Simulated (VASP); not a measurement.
# Si16C17 (a cell with a defect) in VASP: a series of runs

The runs below take Si16C17 (a cell with a defect) through single point, with PBE.

Everything below comes from runs of VASP 6.6.1. Logs are shortened: lines on timing, memory, paths and dates and some standing lists are left out, and cuts for length are marked.

## (1) The cell of the first run

The cell holds a defect, 33 atoms: a = 6.184 Å, b = 6.184 Å, c = 10.149 Å, α = 90.00°, β = 90.00°, γ = 120.00°.

## (2) Single point, PBE (with an interstitial atom, then relaxed in part)

The input, INCAR:

```
SYSTEM = Si16C17
ALGO = Normal
EDIFF = 1E-6
ENCUT = 520
GGA = PE
ISIF = 2
ISMEAR = 0
LASPH = .TRUE.
LCHARG = .FALSE.
LREAL = Auto
LWAVE = .FALSE.
NBANDS = 88
NELM = 60
PREC = Accurate
SIGMA = 0.02
```

The input, KPOINTS:

```
k-points
0
G
  2 2 2
  0 0 0
```

The input, POSCAR:

```
Si16C17
1.0
    6.1838730322      0.0000000000      0.0000000000
   -3.0919365161      5.3553911397      0.0000000000
    0.0000000000      0.0000000000     10.1485845858
Si C
16 17
Direct
    0.1697298047      0.3398859765      0.2486278777
    0.1713831208      0.3431959718      0.7492424879
    0.1759142555      0.8414458703      0.2502563337
    0.1746457379      0.8443964591      0.7414555178
    0.6463599284      0.2932211183      0.2649019558
    0.6723630940      0.3451766504      0.7454083769
    0.6651408810      0.8415914585      0.2501891288
    0.6693372359      0.8444237027      0.7414680266
    0.3315763664      0.1698584688      0.5024895469
    0.3434670653      0.1810581920      0.9971578289
    0.3356489026      0.6716736427      0.4965063511
    0.3396159062      0.6797191086      0.9938898653
    0.8378924356      0.1698357098      0.5024810682
    0.8371129907      0.1810648829      0.9971595079
    0.8322500938      0.6648816547      0.4889804556
    0.8492891338      0.6990408852      0.9718554917
    0.1691723708      0.3387224388      0.4357958455
    0.1722242602      0.3449077927      0.9374215439
    0.1718571157      0.8414494916      0.4369567838
    0.1847827735      0.8524917477      0.9260621233
    0.6589861240      0.3183298761      0.4479136274
    0.6770275638      0.3545242830      0.9354654921
    0.6692160170      0.8414236278      0.4369033997
    0.6672303245      0.8524909899      0.9260666239
    0.3374636166      0.1734333756      0.1865935190
    0.3366525400      0.1782755653      0.6874865037
    0.3361476379      0.6726998051      0.1831846685
    0.3365683610      0.6735384880      0.6822019962
    0.8355385066      0.1735492331      0.1865873404
    0.8412100324      0.1782740612      0.6874817460
    0.8062210884      0.6126054829      0.2436732434
    0.8383023947      0.6770466363      0.6817450828
   -0.1086324585     -0.2166380226      0.1440072429
```

Potentials or basis: VASP PAW PBE potentials, release 64 (Si, C).

Command:

```console
$ cat potpaw_PBE.64/Si/POTCAR potpaw_PBE.64/C/POTCAR > POTCAR
$ mpirun -np 1 vasp_std > vasp.out
```

OUTCAR:

```text
SYSTEM = Si16C17
   EDIFF = 1E-6
   ENCUT = 520
   GGA = PE
   ISIF = 2
   ISMEAR = 0
   LASPH = .TRUE.
   LREAL = Auto
   NELM = 60
   PREC = Accurate

 ion  position               nearest neighbor table
   1  0.170  0.340  0.249-  25 1.90  29 1.90  17 1.90  27 1.90  11 3.08   3 3.08   7 3.08   7 3.10
                             3 3.10   5 3.11   5 3.11  10 3.11  14 3.11  13 3.13   9 3.13
   2  0.171  0.343  0.749-  30 1.88  26 1.88  28 1.90  18 1.91  12 3.07  13 3.08   9 3.08  10 3.09
                            14 3.09   4 3.09   8 3.09   6 3.09   6 3.09   8 3.10   4 3.10  11 3.11
   3  0.176  0.841  0.250-  27 1.89  25 1.89  19 1.89  33 1.94  31 2.00   5 2.86   7 3.02  15 3.04
                            11 3.06   1 3.08   1 3.10   9 3.11  12 3.13  10 3.15
   4  0.175  0.844  0.741-  26 1.87  20 1.87  28 1.88  32 1.90  16 2.92   9 2.99   8 3.06  11 3.06
                             6 3.09   2 3.09   2 3.10   6 3.10  12 3.11   8 3.12
   5  0.646  0.293  0.265-  31 1.72  29 1.85  25 1.85  21 1.86   7 2.86   3 2.86   9 2.95  13 2.95
                            15 3.02   1 3.11   1 3.11
   6  0.672  0.345  0.745-  32 1.89  26 1.89  30 1.89  22 1.93  16 2.98   9 3.07  13 3.07   8 3.09
                             4 3.09   2 3.09   2 3.09   4 3.10   8 3.10  14 3.10  10 3.10  15 3.12
   7  0.665  0.842  0.250-  27 1.89  29 1.89  23 1.90  33 1.94  31 2.00   5 2.86   3 3.02  15 3.04
                            11 3.06   1 3.08   1 3.10  13 3.11  12 3.13  14 3.15
   8  0.669  0.844  0.741-  30 1.87  24 1.87  28 1.88  32 1.90  16 2.92  13 2.99   4 3.06  11 3.06
                             6 3.09   2 3.09   2 3.10   6 3.10  12 3.11   4 3.12
   9  0.332  0.170  0.502-  21 1.84  26 1.88  19 1.88  17 1.90   5 2.95   4 2.99  13 3.05   6 3.07
                             2 3.08  15 3.08  11 3.09  11 3.09   3 3.11  15 3.11   1 3.13  13 3.13
  10  0.343  0.181  0.997-  22 1.89  18 1.89  20 1.90  25 1.92  16 3.03  14 3.05   2 3.09  12 3.09
                            12 3.10   6 3.10   1 3.11  14 3.13   3 3.15
  11  0.336  0.672  0.497-  28 1.88  19 1.89  23 1.89  17 1.89   3 3.06   7 3.06   8 3.06   4 3.06
                             1 3.08   9 3.09  13 3.09  15 3.09  15 3.09  13 3.09   9 3.09   2 3.11
  12  0.340  0.680  0.994-  18 1.88  20 1.89  24 1.89  27 1.92   2 3.07  10 3.09  14 3.09  14 3.10
                            10 3.10  16 3.10  16 3.10   4 3.11   8 3.11   7 3.13   3 3.13
  13  0.838  0.170  0.502-  21 1.84  30 1.88  23 1.88  17 1.90   5 2.95   8 2.99   9 3.05   6 3.07
                             2 3.08  15 3.08  11 3.09  11 3.09   7 3.11  15 3.11   1 3.13   9 3.13
  14  0.837  0.181  0.997-  22 1.89  18 1.89  24 1.90  29 1.92  16 3.03  10 3.05   2 3.09  12 3.09
                            12 3.10   6 3.10   1 3.11  10 3.13   7 3.15
  15  0.832  0.665  0.489-  23 1.89  19 1.89  21 1.90  32 1.96  31 2.51   5 3.02   3 3.04   7 3.04
                             9 3.08  13 3.08  11 3.09  11 3.09  13 3.11   9 3.11   6 3.12
  16  0.849  0.699  0.972-  33 1.80  20 1.86  24 1.86  22 1.88   8 2.92   4 2.92   6 2.98  10 3.03
                            14 3.03  12 3.10  12 3.10
  17  0.169  0.339  0.436-  11 1.89   9 1.90  13 1.90   1 1.90
  18  0.172  0.345  0.937-  12 1.88  10 1.89  14 1.89   2 1.91
  19  0.172  0.841  0.437-   9 1.88  11 1.89  15 1.89   3 1.89
  20  0.185  0.852  0.926-  16 1.86   4 1.87  12 1.89  10 1.90
  21  0.659  0.318  0.448-  13 1.84   9 1.84   5 1.86  15 1.90
  22  0.677  0.355  0.935-  16 1.88  14 1.89  10 1.89   6 1.93
  23  0.669  0.841  0.437-  13 1.88  11 1.89  15 1.89   7 1.90
  24  0.667  0.852  0.926-  16 1.86   8 1.87  12 1.89  14 1.90
[... 215 lines left out ...]
   LORBIT       =      0    0 simple, 1 ext, 2 COOP (PROOUT), +10 PAW based schemes
   GGA     = PE    functional components
   LHFCALC =     F    Hartree Fock is set to
   AEXX    =    0.0000 exact exchange contribution
   IVDW    =     0    specifies the selected vdW correction
   LEPSILON=     F    determine dielectric tensor
   LRPA    =     F    only Hartree local field effects (RPA)
 non-spin polarized calculation
 Gauss-broadening in eV      SIGMA  =   0.02
  energy-cutoff  :      520.00
  volume of cell :      336.09
 maximum number of plane-waves:      9074
 NGX is ok and might be reduce to    48
   NGX = 23   NGY = 23   NGZ = 37

 number of electron     132.0000001 magnetization

 Free energy of the ion-electron system (eV)
  ---------------------------------------------------
  ext. energy  EPLUGINS =         0.00000000
  ---------------------------------------------------
  free energy    TOTEN  =      -242.73334625 eV

  energy without entropy =     -242.73334625  energy(sigma->0) =     -242.73334625

 E-fermi :   9.3171     XC(G=0): -11.3809

 val. band max:        9.1993398102   @ k =   0.5000   0.0000   0.5000
 cond. band min:      10.2570501934   @ k =   0.0000   0.5000   0.5000
 fundamental gap:      1.0577103831
 Fermi energy:         9.3170542081

 k-point     1 :       0.0000    0.0000    0.0000
  band No.  band energies     occupation
      1      -8.1391      2.00000
      2      -6.8261      2.00000
      3      -6.1428      2.00000
      4      -5.3666      2.00000
      5      -4.0822      2.00000
      6      -4.0482      2.00000
[... 637 lines left out ...]
     77      13.5863      0.00000
     78      13.6324      0.00000
 [bands above 78 left out]

------------------------ aborting loop because EDIFF is reached ----------------------------------------

  FORCE on cell =-STRESS in cart. coord.  units (eV):
  Direction    XX          YY          ZZ          XY          YZ          ZX
  --------------------------------------------------------------------------------------
  -------------------------------------------------------------------------------------
  Total        8.0903046     20.4715336     14.4387687     -0.0122944     -5.0206148      0.0143194
  in kB       38.5672097     97.5896421     68.8309092     -0.0586083    -23.9337223      0.0682620
  external PRESSURE =      68.3292537 kB  Pullay stress =       0.0000000 kB

 VOLUME and BASIS-vectors are now :
 -----------------------------------------------------------------------------
  energy-cutoff  :      520.00
  volume of cell :      336.09
      direct lattice vectors                 reciprocal lattice vectors
     6.183873032  0.000000000  0.000000000     0.161710953  0.093363862  0.000000000
    -3.091936516  5.355391140  0.000000000     0.000000000  0.186727724  0.000000000
     0.000000000  0.000000000 10.148584586     0.000000000  0.000000000  0.098535908

 POSITION                                       TOTAL-FORCE (eV/Angst)
 -----------------------------------------------------------------------------------
     -0.00132      1.82022      2.52322        -0.001281      0.001395     -0.002447
     -0.00133      1.83795      7.60375         0.000597      0.001151     -0.000860
     -1.51387      4.50627      2.53975         0.001878     -0.000730     -0.002420
     -1.53083      4.52207      7.52472         0.000496      0.004613      0.001763
      3.09039      1.57031      2.68838         0.000210      0.027562     -0.005768
      3.09054      1.84856      7.56484         0.001955     -0.000475     -0.000257
[... 25 lines left out ...]
      3.09057      3.62585      6.91875         0.003919     -0.001255      0.001897
      3.09000      4.19521      1.46147         0.001418      0.036635     -0.070507
 -----------------------------------------------------------------------------------
    total drift:                                0.003836     -0.053349      0.021956

  FREE ENERGIE OF THE ION-ELECTRON SYSTEM (eV)
  ---------------------------------------------------
  free  energy   TOTEN  =      -242.7333462492 eV

  energy  without entropy=     -242.7333462492  energy(sigma->0) =     -242.73334625
```

Run time: 9.3 min. Hardware: 1 thread of AMD EPYC 7R43 (Zen 3), shared host; peak memory 0.44 GiB.

Results:

| Property | Result |
| --- | --- |
| Free energy | -242.7333 eV |
| Pressure | 6.8 GPa |
| Largest force | 0.082 eV/Å |
| Band gap on the k mesh | zero (bands 66 and 67 overlap by 1.17 eV) |

Forces in eV/Å, atoms in the order of the input:
```
Si  -0.001  0.001 -0.002
Si   0.001  0.001 -0.001
Si   0.002 -0.001 -0.002
Si   0.000  0.005  0.002
Si   0.000  0.028 -0.006
Si   0.002  0.000  0.000
Si   0.000 -0.003  0.000
Si  -0.001  0.003  0.001
Si   0.005  0.001  0.000
Si  -0.001  0.001  0.001
Si   0.000  0.006 -0.002
Si   0.002  0.001  0.000
Si  -0.003  0.001 -0.001
Si   0.002  0.002 -0.001
Si   0.000  0.005 -0.001
Si  -0.001  0.007  0.018
C   -0.002 -0.013  0.005
C   -0.003  0.002  0.004
C   -0.003 -0.010 -0.001
C    0.005  0.002 -0.005
C   -0.001 -0.009 -0.006
C   -0.003  0.010  0.002
C    0.001 -0.007  0.003
C   -0.006  0.006 -0.004
C    0.003 -0.006  0.004
C   -0.005 -0.003 -0.001
C    0.001 -0.003  0.005
C   -0.001  0.006  0.003
C    0.000 -0.005  0.001
C    0.000 -0.001 -0.001
C    0.000 -0.061  0.055
C    0.004 -0.001  0.002
C    0.001  0.037 -0.071
```

Caveat: the k points lie up to 0.59 Å⁻¹ apart, too coarse for converged energies and pressures of a metal; the cell differs from its parent crystal (with an interstitial atom, then relaxed in part).

(Part 1 of 2 ends here.)

The gap in the log of VASP goes by the Fermi energy; the results here count the filled bands.